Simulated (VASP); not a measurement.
A run of VASP 6.6.1 is set up as follows.

INCAR

```
PREC = Accurate ; ENCUT = 500
EDIFF = 1E-6 ; ISMEAR = 0
SIGMA = 0.2 ; LREAL = False
LASPH = True ; NELM = 200
ALGO = Normal ; ISIF = 2
LWAVE = False ; LCHARG = True
GGA = PE ; LELF = True
LVHAR = True ; NBANDS = 40
GGA_COMPAT = False ; LMAXMIX = 6
```

File KPOINTS:

```
Automatic mesh
0
Gamma
  4 4 4
```

The input POSCAR:

```
SmZn3I2
1.0
   -3.0848804534      3.0848804534      5.2235386361
    3.0848804534     -3.0848804534      5.2235386361
    3.0848804534      3.0848804534     -5.2235386361
Sm Zn I
1 3 2
Direct
    0.0000000000      0.0000000000      0.0000000000
    0.7253813311      0.7253813311      0.0000000000
    0.2746186689      0.2746186689      0.0000000000
    0.5000000000      0.5000000000      0.0000000000
    0.7500000000      0.2500000000      0.5000000000
    0.2500000000      0.7500000000      0.5000000000
```

Potentials or basis: VASP PAW PBE potentials, release 64 (Sm_3, Zn, I), 4f in core.

The run is started by

```sh
$ cat potpaw_PBE.64/Sm_3/POTCAR potpaw_PBE.64/Zn/POTCAR potpaw_PBE.64/I/POTCAR > POTCAR
$ mpirun -np 1 vasp_std > vasp.out
```

Question: Estimate the band gap on the k mesh.

Answer: Zero (an odd number of electrons rules out a gap without spin polarisation).

Question: Predict the largest force.

Answer: 0.024 eV/Å.

Question: What does it give for the pressure?

Answer: 0.2 GPa.

Stress tensor (GPa, compression positive):
```
0.00 0.00 0.00
0.00 0.00 0.00
0.00 0.00 0.68
```

Caveat: spin-orbit coupling is left out, which moves the levels of the heavy elements; the 4f electrons are frozen in the core, so they carry no moment and show no levels; an odd number of electrons without spin polarisation forces a metal; a magnetic or distorted state may lie lower; the run has no spin polarisation. Spin polarisation is off, so any magnetic state and its effect on volume and gap are missing.

The PBE single point behind this (6 atoms in its input) took 81 s (wall time) on one MPI rank of AMD EPYC 9R45 (Zen 5). The host was shared, so the time is rough.
